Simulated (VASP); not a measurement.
The system is Sn4H.

```xyz
5
Lattice="5.0721 0.0000 0.0000 0.0000 5.0721 0.0000 0.0000 0.0000 5.0721" Properties=species:S:1:pos:R:3 pbc="T T T"
Sn    2.5360    0.0000    0.0000
Sn    0.0000    2.5360    0.0000
Sn    0.0000    0.0000    2.5360
Sn    2.5360    2.5360    2.5360
H     0.0000    0.0000    0.0000
```

The cell was generated, and may not be a known phase.

```yaml
Program: VASP 6.6.1
Task: relaxation of cell and atoms
Functional: PBE
Potentials_or_basis: VASP PAW PBE potentials, release 64 (Sn_d, H)
Cutoff: 500 eV
k_mesh: 3 × 3 × 3
Occupations: gaussian, width 0.2 eV
Spin: no spin polarisation
```

At the start: pressure -4.0 GPa; volume 26.10 Å³/atom.

Problem. How do energy, volume and symmetry change on relaxing?

Solution. Over 3 steps the energy falls by 44.7 meV/atom and the volume is 23.02 Å³/atom (-11.8 %); space group Pm-3m (No. 221, to 0.1 Å) before and after.

The path:
```
step  energy change (eV)  largest force (eV/Å)  pressure (GPa)  volume (Å³)
   1              0.0000                0.0000           -4.03       130.48
   2             -0.2102                0.0000           -1.25       118.47
   3             -0.2235                0.0000            0.03       115.12
```

Final structure:
```cif
data_structure
_symmetry_space_group_name_H-M 'P 1'
_symmetry_Int_Tables_number 1
_cell_length_a 4.8646
_cell_length_b 4.8646
_cell_length_c 4.8646
_cell_angle_alpha 90.000
_cell_angle_beta 90.000
_cell_angle_gamma 90.000
_cell_volume 115.12
loop_
_atom_site_label
_atom_site_type_symbol
_atom_site_fract_x
_atom_site_fract_y
_atom_site_fract_z
_atom_site_occupancy
Sn1 Sn 0.50000 0.00000 0.00000 1
Sn2 Sn 0.00000 0.50000 0.00000 1
Sn3 Sn 0.00000 0.00000 0.50000 1
Sn4 Sn 0.50000 0.50000 0.50000 1
H1 H 0.00000 0.00000 0.00000 1
```

Caveat: the k points lie up to 0.43 Å⁻¹ apart in the final cell, too coarse for converged energies and pressures of a metal.

Time and hardware: the PBE cell relaxation behind this (5 atoms in its input) took 2 min on one MPI rank of Intel Xeon 8481C. The command was `mpirun -np 1 vasp_std > vasp.out`. The host was shared with other jobs.
